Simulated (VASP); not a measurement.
# N2 in VASP: single point with PBE+D3(BJ)

Aim: the single point of N2 with PBE+D3(BJ).

All numbers are computed with VASP 6.6.1; they aren't measurements. Logs are shortened: lines on timing, memory, paths and dates and some standing lists are left out, and cuts for length are marked.

## 1. The cell of the first run

The cell holds a cluster in a box, 2 atoms: a = 7.839 Å, b = 7.839 Å, c = 25.769 Å, α = 90.00°, β = 90.00°, γ = 90.00°.

## 2. Single point, PBE+D3(BJ)

File INCAR:

```
  PREC = Accurate
  ENCUT = 520
  EDIFF = 1E-6
  ISMEAR = 0
  SIGMA = 0.1
  LREAL = F
  LASPH = T
  NELM = 120
  ALGO = Normal
  ISIF = 2
  LWAVE = F
  LCHARG = T
  LDIPOL = T
  IDIPOL = 3
  DIPOL = 0.5 0.5 0.727
  GGA = PE
  IVDW = 12
  LELF = T
  LVHAR = T
  LVACPOTAV = T
  NBANDS = 12
  GGA_COMPAT = F
  NELMDL = -8
```

File KPOINTS:

```
Automatic mesh
0
Gamma
  4 4 1
```

File POSCAR:

```
N
1.0
    7.8388787400      0.0000000000      0.0000000000
    0.0000000000      7.8388787400      0.0000000000
    0.0000000000      0.0000000000     25.7686555247
N
2
Direct
    0.5000000000      0.7500000000      0.7060434275
    0.5000000000      0.7500000000      0.7488481037
```

Potentials or basis: VASP PAW PBE potentials, release 64 (N).

On the command line:

```console
$ cat potpaw_PBE.64/N/POTCAR > POTCAR
$ mpirun -np 1 vasp_std > vasp.out
```

OUTCAR:

```text
PREC = Accurate
   ENCUT = 520
   EDIFF = 1E-6
   ISMEAR = 0
   LREAL = F
   LASPH = T
   NELM = 120
   ISIF = 2
   GGA = PE
   IVDW = 12
   NELMDL = -8
 IVDW          = 12

 ion  position               nearest neighbor table
   1  0.500  0.750  0.706-   2 1.10
   2  0.500  0.750  0.749-   1 1.10

  LATTYP: Found a simple tetragonal cell.
 ALAT       =     7.8388787400
 C/A-ratio  =     3.2872884477

  Lattice vectors:

 A1 = (   7.8388787400,   0.0000000000,   0.0000000000)
 A2 = (   0.0000000000,   7.8388787400,   0.0000000000)
 A3 = (   0.0000000000,   0.0000000000,  25.7686555247)

Analysis of symmetry for initial positions (statically):
=====================================================================
 Subroutine PRICEL returns:
 Original cell was already a primitive cell.

 Routine SETGRP: Setting up the symmetry group for a
 simple tetragonal supercell.

 Subroutine GETGRP returns: Found 16 space group operations
 (whereof  2 operations were pure point group operations)
 out of a pool of 16 trial point group operations.

The static configuration has the point symmetry C_1h.
 The point group associated with its full space group is D_4h.

Analysis of symmetry for dynamics (positions and initial velocities):
=====================================================================
 Subroutine PRICEL returns:
 Original cell was already a primitive cell.

 Routine SETGRP: Setting up the symmetry group for a
 simple tetragonal supercell.

 Subroutine GETGRP returns: Found 16 space group operations
 (whereof  2 operations were pure point group operations)
 out of a pool of 16 trial point group operations.

The dynamic configuration has the point symmetry C_1h.
 The point group associated with its full space group is D_4h.

 Subroutine INISYM returns: Found 16 space group operations
 (whereof  2 operations are pure point group operations),
 and found     1 'primitive' translations

----------------------------------------------------------------------------------------

                                     Primitive cell

  volume of cell :    1583.4329

  direct lattice vectors                    reciprocal lattice vectors
     7.838878740  0.000000000  0.000000000     0.127569265  0.000000000  0.000000000
     0.000000000  7.838878740  0.000000000     0.000000000  0.127569265  0.000000000
     0.000000000  0.000000000 25.768655525     0.000000000  0.000000000  0.038806836

  length of vectors
     7.838878740  7.838878740 25.768655525     0.127569265  0.127569265  0.038806836

  position of ions in fractional coordinates (direct lattice)
     0.500000000  0.750000000  0.706043427
     0.500000000  0.750000000  0.748848104

  ion indices of the primitive-cell ions
[... 78 lines left out ...]
  Fermi-wavevector in a.u.,A,eV,Ry     =   0.302604  0.571839  1.245876  0.091569
  Thomas-Fermi vector in A             =   1.172982
   LORBIT       =      0    0 simple, 1 ext, 2 COOP (PROOUT), +10 PAW based schemes
   GGA     = PE    functional components
   LHFCALC =     F    Hartree Fock is set to
   AEXX    =    0.0000 exact exchange contribution
   IVDW    =    12    specifies the selected vdW correction
   LEPSILON=     F    determine dielectric tensor
   LRPA    =     F    only Hartree local field effects (RPA)
 non-spin polarized calculation
 Gauss-broadening in eV      SIGMA  =   0.10
  energy-cutoff  :      520.00
  volume of cell :     1583.43
 maximum number of plane-waves:     42695
 NGX is ok and might be reduce to    60
   NGX = 29   NGY = 29   NGZ = 95

 number of electron      10.0000000 magnetization

 dipolmoment           0.000000      0.000000      0.000000 electrons x Angstroem

 number of electron       9.9999999 magnetization

 dipolmoment           0.000000      0.000000     -0.000004 electrons x Angstroem

 Free energy of the ion-electron system (eV)
  ---------------------------------------------------
  ext. energy  EPLUGINS =         0.00000000
  ---------------------------------------------------
  free energy    TOTEN  =       -16.64367223 eV

  energy without entropy =      -16.64367223  energy(sigma->0) =      -16.64367223

 E-fermi :  -9.6336     XC(G=0):  -0.3932

 val. band max:      -10.1542472686   @ k =   0.5000   0.5000   0.0000
 cond. band min:      -1.9706636791   @ k =   0.5000   0.0000   0.0000
 fundamental gap:      8.1835835895
 Fermi energy:        -9.6335893598

 k-point     1 :       0.0000    0.0000    0.0000
  band No.  band energies     occupation
      1     -28.2963      2.00000
      2     -13.4276      2.00000
      3     -11.5702      2.00000
      4     -11.5702      2.00000
      5     -10.1545      2.00000
      6      -1.9632      0.00000
      7      -1.9632      0.00000
      8      -0.3231      0.00000
      9       0.1403      0.00000
     10       0.1914      0.00000
     11       0.7592      0.00000
     12       0.8190      0.00000
[... 61 lines left out ...]
 k-point     6 :       0.5000    0.5000    0.0000
  band No.  band energies     occupation
      1     -28.2962      2.00000
      2     -13.4276      2.00000
      3     -11.5704      2.00000
      4     -11.5704      2.00000
      5     -10.1542      2.00000
      6      -1.9695      0.00000
      7      -1.9695      0.00000
      8       0.7172      0.00000
      9       0.7172      0.00000
     10       0.8839      0.00000
     11       1.0889      0.00000
     12       1.2280      0.00000

------------------------ aborting loop because EDIFF is reached ----------------------------------------

 vacuum level on the upper side and lower side of the slab       (xc-potential included)        -0.082        -0.080

 Edisp (eV)   -0.01234

 E8    (eV) :    -0.0035

  FORCE on cell =-STRESS in cart. coord.  units (eV):
  Direction    XX          YY          ZZ          XY          YZ          ZX
  --------------------------------------------------------------------------------------
  -------------------------------------------------------------------------------------
  Total      -0.05728    -0.05728     1.67611     0.00000     0.00000     0.00000
  in kB      -0.05796    -0.05796     1.69595     0.00000     0.00000     0.00000
  external pressure =        0.53 kB  Pullay stress =        0.00 kB

 VOLUME and BASIS-vectors are now :
 -----------------------------------------------------------------------------
  energy-cutoff  :      520.00
  volume of cell :     1583.43
      direct lattice vectors                 reciprocal lattice vectors
     7.838878740  0.000000000  0.000000000     0.127569265  0.000000000  0.000000000
     0.000000000  7.838878740  0.000000000     0.000000000  0.127569265  0.000000000
     0.000000000  0.000000000 25.768655525     0.000000000  0.000000000  0.038806836

 POSITION                                       TOTAL-FORCE (eV/Angst)
 -----------------------------------------------------------------------------------
      3.91944      5.87916     18.19379        -0.000000      0.000000     -1.596816
      3.91944      5.87916     19.29681         0.000000     -0.000000      1.596816
 -----------------------------------------------------------------------------------
    total drift:                                0.000000     -0.000000      0.000001

  FREE ENERGIE OF THE ION-ELECTRON SYSTEM (eV)
  ---------------------------------------------------
  free  energy   TOTEN  =       -16.6560135034 eV

  energy  without entropy=      -16.6560135034  energy(sigma->0) =      -16.65601350

 vacuum level on the upper side and lower side of the slab         0.113         0.113
```

stdout:

```text
POSCAR found type information on POSCAR N
 POSCAR found :  1 types and       2 ions
 scaLAPACK will be used
 LDA part: xc-table for (Slater+PW92), standard interpolation
 POSCAR, INCAR and KPOINTS ok, starting setup
 FFT: planning ... GRIDC
 FFT: planning ... GRID_SOFT
 FFT: planning ... GRID
 WAVECAR not read
 entering main loop
```

It took 5.1 min on 1 thread of Intel Xeon (Emerald Rapids), shared host; peak memory 1.1 GiB.

What came out:

```
Free energy                            : -16.6560 eV
Largest force                          : 1.597 eV/Å
Gap between the frontier levels        : 8.18 eV
Dispersion energy per atom             : -0.006 eV
Ionisation potential of the upper face : 10.27 eV
```

Forces on the atoms (eV/Å):
```
N    0.000  0.000 -1.597
N    0.000  0.000  1.597
```

Caveat: the standard files for N, O and F lose accuracy on very short bonds.
